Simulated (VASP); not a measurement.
Write the native input for VASP 6.6.1 that does the following.

| Item | Value |
| --- | --- |
| Task | single point |
| Functional | PBEsol |
| Potentials or basis | VASP PAW PBE potentials, release 64 (Cs_sv, H) |
| Cutoff | 500 eV |
| k mesh | 4 × 4 × 4 |
| Occupations | gaussian, width 0.01 eV |
| Spin | no spin polarisation |
| Dipole correction | no |
| Further INCAR settings | ALGO = Normal; EDIFF = 1e-06; NBANDS = 12 |

The structure of CsH lies in POSCAR:

```
CsH
1.0
    0.0000000000      3.4951746506      3.4951746506
    3.4951746506      0.0000000000      3.4951746506
    3.4951746506      3.4951746506      0.0000000000
Cs H
1 1
Direct
    0.0000000000      0.0000000000      0.0000000000
    0.2500000000      0.2500000000      0.2500000000
```

One way to write it, as run:

INCAR

```
PREC = Accurate
ENCUT = 500
EDIFF = 1E-6
ISMEAR = 0
SIGMA = 0.01
LREAL = False
LASPH = True
NELM = 120
ALGO = Normal
ISIF = 2
LWAVE = False
LCHARG = False
GGA = PS
NBANDS = 12
GGA_COMPAT = False
```

KPOINTS

```
regular mesh
0
Gamma
  4 4 4
```

Potentials or basis: VASP PAW PBE potentials, release 64 (Cs_sv, H).

Run with:

```console
$ cat potpaw_PBE.64/Cs_sv/POTCAR potpaw_PBE.64/H/POTCAR > POTCAR
$ mpirun -np 1 vasp_std > vasp.out
```

Results of the run:

```
Pressure               : -0.4 GPa
Band gap on the k mesh : 2.77 eV (least direct gap 2.81 eV)
```

Caveat: the structure was generated, so it needn't be the stable form of CsH; the PAW data sets were made with another functional, which shifts forces and pressure a little; spin-orbit coupling is left out, which moves the levels of the heavy elements.

Run time: 13 s on 1 thread of Intel Xeon 8481C, on a shared host, peak memory 0.2 GiB.
